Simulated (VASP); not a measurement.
SiO2: single point with PBE

The system is SiO2.

```xyz
9
Lattice="4.9164 0.0000 0.0000 -2.4582 4.2577 0.0000 0.0000 0.0000 5.4084" Properties=species:S:1:pos:R:3 pbc="T T T"
Si    2.3094    0.0000    3.6056
Si   -1.1547    2.0000    1.8028
Si    1.3035    2.2577    0.0000
O     1.3754    1.1393    4.2487
O     3.2420    0.6215    2.4459
O     2.7571    2.4970    0.6431
O     0.2990    1.7607    1.1597
O    -1.0828    3.1184    2.9625
O     0.7839    3.6362    4.7653
```

```
Program                : VASP 6.6.1
Task                   : single point
Functional             : PBE
Potentials or basis    : VASP PAW PBE potentials, release 64 (Si, O)
Cutoff                 : 600 eV
k mesh                 : 6 × 6 × 4
Occupations            : gaussian, width 0.01 eV
Spin                   : no spin polarisation
Dipole correction      : no
Further INCAR settings : ALGO = Normal; EDIFF = 1e-06; NBANDS = 34
```

```
Pressure               : 6.8 GPa
Largest force          : 0.351 eV/Å
Band gap on the k mesh : 5.99 eV (least direct gap 6.31 eV)
```

Forces on the atoms (eV/Å):
```
Si   0.039  0.000  0.000
Si  -0.019  0.033  0.000
Si  -0.019 -0.033  0.000
O   -0.321  0.025 -0.141
O    0.139 -0.290 -0.141
O    0.182  0.266 -0.141
O    0.182 -0.266  0.141
O   -0.321 -0.025  0.141
O    0.139  0.290  0.141
```

Levels at points of the mesh, in eV from the valence-band top:
```tsv
k point	band 22	band 23	band 24	band 25	band 26	band 27
(0.00, 0.00, 0.00)	-0.69	-0.32	-0.32	5.99	9.30	9.30
(0.50, 0.00, 0.00)	-0.78	-0.27	-0.04	8.25	9.00	9.70
(0.00, 0.00, 0.50)	-0.21	-0.21	-0.09	7.95	7.95	9.05
(0.50, 0.00, 0.50)	-0.84	-0.60	-0.19	8.91	9.39	9.67
```

Run time: 2.1 min on 1 thread of Intel Xeon 8481C (shared host), peak memory 0.29 GiB.

Caveat: the cell stands under pressure. A hybrid or GW would open this gap; PBE tends to underestimate it.
